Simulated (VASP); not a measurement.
Set up this calculation in VASP 6.6.1, as the native input.

* Task: single point
* Functional: r2SCAN
* Potentials or basis: VASP PAW PBE potentials, release 64 (Zn, S)
* Cutoff: 520 eV
* k mesh: 7 × 7 × 2
* Occupations: gaussian, width 0.05 eV
* Spin: no spin polarisation
* Dipole correction: no
* Further INCAR settings: ALGO = Normal; EDIFF = 1e-06; NBANDS = 46

The system is ZnS.

```
Zn S
1.0
    -3.80874    0.00000    0.00000
    -1.90437   -3.29846    0.00000
    -3.80893   -2.19909   12.46647
Zn S
4 4
Cartesian
  -5.7131 -3.2985 8.1813
  0.0000 0.0000 1.9481
  -1.9044 -1.0995 11.2974
  -3.8087 -2.1990 5.0641
  -1.9044 -3.2985 10.5140
  0.0000 0.0000 4.2808
  -1.9044 -1.0995 1.1685
  -3.8087 -2.1990 7.4017
```

This cell differs from its parent crystal: the part above a cut slid along it.

One way to write it, as run:

POSCAR

```
ZnS
1.0
   -3.8087369231      0.0000000000      0.0000000000
   -1.9043684615     -3.2984629317      0.0000000000
   -3.8089273599     -2.1990852366     12.4664651483
Zn S
4 4
Direct
    0.5624685295      0.5624685295      0.6562643926
   -0.1041814705     -0.1041814705      0.1562643926
   -0.2708439521     -0.2708439521      0.9062206171
    0.3958393812      0.3958393812      0.4062206171
   -0.5622855421      0.4377144579      0.8433861439
   -0.2289355421     -0.2289355421      0.3433861439
    0.2708443114      0.2708443114      0.0937288464
    0.2708276448      0.2708276448      0.5937288464
```

INCAR.step1

```
PREC = Accurate
ENCUT = 520
ISMEAR = 0
SIGMA = 0.05
LREAL = F
LASPH = T
NELM = 100
NBANDS = 46
GGA = PE
ALGO = Normal
EDIFF = 1E-4
LWAVE = T
LCHARG = F
```

INCAR.step2

```
PREC = Accurate
ENCUT = 520
EDIFF = 1E-6
ISMEAR = 0
SIGMA = 0.05
LREAL = F
LASPH = T
NELM = 100
ALGO = Normal
ISIF = 2
LWAVE = F
LCHARG = T
METAGGA = R2SCAN
LMIXTAU = T
LELF = T
LVHAR = T
NBANDS = 46
ISTART = 1
```

KPOINTS

```
regular mesh
0
Gamma
  7 7 2
```

Potentials or basis: VASP PAW PBE potentials, release 64 (Zn, S).

The run is started by

```console
$ cat potpaw_PBE.64/Zn/POTCAR potpaw_PBE.64/S/POTCAR > POTCAR
$ cp INCAR.step1 INCAR
$ mpirun -np 1 vasp_std > vasp.out
$ cp INCAR.step2 INCAR
$ mpirun -np 1 vasp_std > vasp.out
```

It gave:

```
Pressure               : -0.1 GPa
Largest force          : 0.291 eV/Å
Band gap on the k mesh : 1.65 eV
```

Caveat: the cell differs from its parent crystal (the part above a cut slid along it); the PAW data sets were made with another functional, which shifts forces and pressure a little.

It took 5.9 min on 1 thread of Intel(R) Xeon(R) 6975P-C (Granite Rapids), with other jobs on the host, peak memory 0.39 GiB.
